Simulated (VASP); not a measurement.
# Li in VASP: single point with PBE

Aim: the single point of Li with PBE.

All numbers are computed with VASP 6.6.1; they aren't measurements. Logs are shortened: lines on timing, memory, paths and dates and some standing lists are left out, and cuts for length are marked.

**1. The cell of the first run**

The cell holds a sublattice, 1 atom: a = 3.415 Å, b = 3.415 Å, c = 3.415 Å, α = 90.00°, β = 90.00°, γ = 90.00°.

**2. Single point, PBE**

INCAR

```
PREC = Accurate ; ENCUT = 650
EDIFF = 1E-6 ; ISMEAR = 0
SIGMA = 0.1 ; LREAL = F
LASPH = T ; NELM = 120
ALGO = Normal ; ISIF = 2
LWAVE = F ; LCHARG = F
GGA = PE ; NBANDS = 8
GGA_COMPAT = F
```

KPOINTS

```
Automatic mesh
0
Gamma
  10 10 10
```

POSCAR

```
Li
1.0
    3.4153260000      0.0000000000      0.0000000000
    0.0000000000      3.4153260000      0.0000000000
    0.0000000000      0.0000000000      3.4153260000
Li
1
Direct
    0.0000000000      0.0000000000      0.0000000000
```

Potentials or basis: VASP PAW PBE potentials, release 64 (Li_sv).

Command:

```sh
cat potpaw_PBE.64/Li_sv/POTCAR > POTCAR
mpirun -np 1 vasp_std > vasp.out
```

OUTCAR:

```text
PREC = Accurate
   ENCUT = 650
   EDIFF = 1E-6
   ISMEAR = 0
   LREAL = F
   LASPH = T
   NELM = 120
   ISIF = 2
   GGA = PE

 ion  position               nearest neighbor table
   1  0.000  0.000  0.000-

  LATTYP: Found a simple cubic cell.
 ALAT       =     3.4153260000

  Lattice vectors:

 A1 = (   3.4153260000,   0.0000000000,   0.0000000000)
 A2 = (   0.0000000000,   3.4153260000,   0.0000000000)
 A3 = (   0.0000000000,   0.0000000000,   3.4153260000)

Analysis of symmetry for initial positions (statically):
=====================================================================
 Subroutine PRICEL returns:
 Original cell was already a primitive cell.

 Routine SETGRP: Setting up the symmetry group for a
 simple cubic supercell.

 Subroutine GETGRP returns: Found 48 space group operations
 (whereof 48 operations were pure point group operations)
 out of a pool of 48 trial point group operations.

The static configuration has the point symmetry O_h .

Analysis of symmetry for dynamics (positions and initial velocities):
=====================================================================
 Subroutine PRICEL returns:
 Original cell was already a primitive cell.

 Routine SETGRP: Setting up the symmetry group for a
 simple cubic supercell.

 Subroutine GETGRP returns: Found 48 space group operations
 (whereof 48 operations were pure point group operations)
 out of a pool of 48 trial point group operations.

The dynamic configuration has the point symmetry O_h .

 Subroutine INISYM returns: Found 48 space group operations
 (whereof 48 operations are pure point group operations),
 and found     1 'primitive' translations

----------------------------------------------------------------------------------------

                                     Primitive cell

  volume of cell :      39.8379

  direct lattice vectors                    reciprocal lattice vectors
     3.415326000  0.000000000  0.000000000     0.292797818  0.000000000  0.000000000
     0.000000000  3.415326000  0.000000000     0.000000000  0.292797818  0.000000000
     0.000000000  0.000000000  3.415326000     0.000000000  0.000000000  0.292797818

  length of vectors
     3.415326000  3.415326000  3.415326000     0.292797818  0.292797818  0.292797818

  position of ions in fractional coordinates (direct lattice)
     0.000000000  0.000000000  0.000000000

  ion indices of the primitive-cell ions
   primitive index   ion index
                 1           1

[... 72 lines left out ...]
   LREAL  =      F    real-space projection
   EDIFFG = 0.1E-04   stopping-criterion for IOM
   NSW    =      0    number of steps for IOM
   IBRION =     -1    ionic relax: 0-MD 1-quasi-New 2-CG
   NFREE  =      0    steps in history (QN), initial steepest desc. (CG)
   ISIF   =      2    stress and relaxation
   ISYM   =      2    0-nonsym 1-usesym 2-fastsym
   POTIM  = 0.5000    time-step for ionic-motion
   TEBEG  =    0.0;   TEEND  =   0.0 temperature during run
   PSTRESS=    0.0 pullay stress
   NELECT =       3.0000    total number of electrons
   NUPDOWN=      -1.0000    fix difference up-down
   EMIN   =  10.00;   EMAX   =-10.00  energy-range for DOS
   EFERMI =   0.00;   METHOD = LEGACY
   ISMEAR =     0;   SIGMA  =   0.10  broadening in eV -4-tet -1-fermi 0-gaus
   EFERMI_NEDOS =   21; number of points for ismear=-14 and -15
   IALGO  =     38    algorithm
   IMIX   =      4    mixing-type and parameters
     AMIX     =   0.40;   BMIX     =  1.00
     AMIX_MAG =   1.60;   BMIX_MAG =  1.00
  volume/ion in A,a.u.               =      39.84       268.84
  Fermi-wavevector in a.u.,A,eV,Ry     =   0.691326  1.306417  6.502661  0.477932
  Thomas-Fermi vector in A             =   1.772946
   LORBIT       =      0    0 simple, 1 ext, 2 COOP (PROOUT), +10 PAW based schemes
   GGA     = PE    functional components
   LHFCALC =     F    Hartree Fock is set to
   AEXX    =    0.0000 exact exchange contribution
   IVDW    =     0    specifies the selected vdW correction
   LEPSILON=     F    determine dielectric tensor
   LRPA    =     F    only Hartree local field effects (RPA)
 non-spin polarized calculation
 Gauss-broadening in eV      SIGMA  =   0.10
  energy-cutoff  :      650.00
  volume of cell :       39.84
 maximum number of plane-waves:      1516
   NGX = 15   NGY = 15   NGZ = 15

 number of electron       2.9999996 magnetization

 Free energy of the ion-electron system (eV)
  ---------------------------------------------------
  ext. energy  EPLUGINS =         0.00000000
  ---------------------------------------------------
  free energy    TOTEN  =        -1.52667650 eV

  energy without entropy =       -1.52376055  energy(sigma->0) =       -1.52521853

 E-fermi :  -0.7967     XC(G=0):  -5.5842

 val. band max:       -0.7990353358   @ k =   0.5000   0.1000   0.1000
 cond. band min:      -0.7177659014   @ k =   0.4000   0.3000   0.0000
 fundamental gap:      0.0812694344
 Fermi energy:        -0.7967011702

 k-point     1 :       0.0000    0.0000    0.0000
  band No.  band energies     occupation
      1     -48.6783      2.00000
      2      -3.4396      2.00000
      3       6.6887      0.00000
      4       6.6887      0.00000
      5       6.6887      0.00000
      6       8.5855      0.00000
      7       8.5855      0.00000
      8      11.4666      0.00000
[... 243 lines left out ...]
 k-point    24 :       0.3000    0.1000    0.1000
  band No.  band energies     occupation
      1     -48.6771      2.00000
      2      -2.2346      2.00000
      3       2.2014      0.00000
      4       6.1724      0.00000
      5       7.1454      0.00000
      6      10.5821      0.00000
      7      11.3156      0.00000
      8      12.4715      0.00000

 [... further k-points ...]

------------------------ aborting loop because EDIFF is reached ----------------------------------------

  FORCE on cell =-STRESS in cart. coord.  units (eV):
  Direction    XX          YY          ZZ          XY          YZ          ZX
  --------------------------------------------------------------------------------------
  -------------------------------------------------------------------------------------
  Total       -0.6922719     -0.6922719     -0.6922719     -0.0000000      0.0000000     -0.0000000
  in kB      -27.8413826    -27.8413826    -27.8413826     -0.0000000      0.0000000     -0.0000000
  external PRESSURE =     -27.8413826 kB  Pullay stress =       0.0000000 kB

 VOLUME and BASIS-vectors are now :
 -----------------------------------------------------------------------------
  energy-cutoff  :      650.00
  volume of cell :       39.84
      direct lattice vectors                 reciprocal lattice vectors
     3.415326000  0.000000000  0.000000000     0.292797818  0.000000000  0.000000000
     0.000000000  3.415326000  0.000000000     0.000000000  0.292797818  0.000000000
     0.000000000  0.000000000  3.415326000     0.000000000  0.000000000  0.292797818

 POSITION                                       TOTAL-FORCE (eV/Angst)
 -----------------------------------------------------------------------------------
      0.00000      0.00000      0.00000         0.000000      0.000000      0.000000
 -----------------------------------------------------------------------------------
    total drift:                               -0.000000     -0.000000     -0.000000

  FREE ENERGIE OF THE ION-ELECTRON SYSTEM (eV)
  ---------------------------------------------------
  free  energy   TOTEN  =        -1.5266765028 eV

  energy  without entropy=       -1.5237605532  energy(sigma->0) =       -1.52521853
```

OSZICAR:

```text
N       E                     dE             d eps       ncg     rms          rms(c)
DAV:   1     0.628191596676E+00    0.62819E+00   -0.74909E+02   896   0.277E+02
DAV:   2    -0.144325634386E+01   -0.20714E+01   -0.20605E+01  1216   0.373E+01
DAV:   3    -0.152412789496E+01   -0.80872E-01   -0.80481E-01  1120   0.562E+00
DAV:   4    -0.152719414262E+01   -0.30662E-02   -0.30662E-02  1216   0.104E+00
DAV:   5    -0.152722680021E+01   -0.32658E-04   -0.32658E-04  1160   0.903E-02    0.577E-01
DAV:   6    -0.152683055666E+01    0.39624E-03   -0.30608E-04  1176   0.991E-02    0.344E-01
DAV:   7    -0.152666167274E+01    0.16888E-03   -0.11818E-03  1200   0.192E-01    0.487E-02
DAV:   8    -0.152667418919E+01   -0.12516E-04   -0.15700E-04  1184   0.912E-02    0.106E-02
DAV:   9    -0.152667665062E+01   -0.24614E-05   -0.14132E-06  1248   0.943E-03    0.858E-04
DAV:  10    -0.152667650278E+01    0.14784E-06   -0.31685E-07   736   0.342E-03
   1 F= -.15266765E+01 E0= -.15252185E+01  d E =-.291595E-02
```

Wall time 24 s (1 thread of Intel Xeon 8259CL, shared host); peak memory 0.15 GiB.

Results:

```yaml
Free_energy: -1.5267 eV
Pressure: -2.8 GPa
Band_gap_on_the_k_mesh: zero (an odd number of electrons rules out a gap without spin polarisation)
```

Levels at points of the mesh, in eV from the Fermi level:
| k point | band 1 | band 2 | band 3 | band 4 |
| --- | --- | --- | --- | --- |
| (0.00, 0.00, 0.00) | -47.88 | -2.64 | 7.49 | 7.49 |
| (0.50, 0.00, 0.00) | -47.88 | -0.25 | 0.54 | 9.14 |
| (0.50, 0.50, 0.00) | -47.88 | 2.07 | 2.07 | 4.08 |
| (0.50, 0.50, 0.50) | -47.88 | 4.14 | 4.14 | 4.14 |
